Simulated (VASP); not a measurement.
Set up this calculation in VASP 6.6.1, as the native input.

```
Task                   : single point
Functional             : PBEsol
Potentials or basis    : VASP PAW PBE potentials, release 64 (Cr_pv)
Cutoff                 : 520 eV
k mesh                 : 22 × 22 × 22
Occupations            : gaussian, width 0.15 eV
Spin                   : no spin polarisation
Dipole correction      : no
Further INCAR settings : ALGO = Normal; EDIFF = 1e-06; NBANDS = 12
```

The structure of Cr lies in POSCAR:

```
Cr
1.0
    0.0000000000      1.8308000000      1.8400000000
    1.8308000000      0.0000000000      1.8400000000
    1.8308000000      1.8308000000      0.0000000000
Cr
1
Direct
    0.0000000000      0.0000000000      0.0000000000
```

This isn't the form of Cr at room conditions, which is bcc.

This cell differs from its parent crystal: strain -0.0050 x Voigt [1, 1, 0, 0, 0, 0].

The input as run:

INCAR

```
PREC = Accurate ; ENCUT = 520
EDIFF = 1E-6 ; ISMEAR = 0
SIGMA = 0.15 ; LREAL = F
LASPH = T ; NELM = 60
ALGO = Normal ; ISIF = 2
LWAVE = F ; LCHARG = F
GGA = PS ; NBANDS = 12
```

KPOINTS

```
regular mesh
0
Gamma
  22 22 22
```

Potentials or basis: VASP PAW PBE potentials, release 64 (Cr_pv).

The run is started by

```sh
$ cat potpaw_PBE.64/Cr_pv/POTCAR > POTCAR
$ mpirun -np 1 vasp_std > vasp.out
```

Results of the run:

* Pressure: -16.8 GPa
* Band gap on the k mesh: zero (bands 6 and 7 overlap by 2.74 eV)

Caveat: the cell differs from its parent crystal (strain -0.0050 x Voigt [1, 1, 0, 0, 0, 0]); the cell stands under tension; the PAW data sets were made with another functional, which shifts forces and pressure a little; the run has no spin polarisation.

It took 62 s on 1 thread of AMD EPYC 9R45 96-Core Processor (Zen 5), with other jobs on the host, peak memory 0.19 GiB.
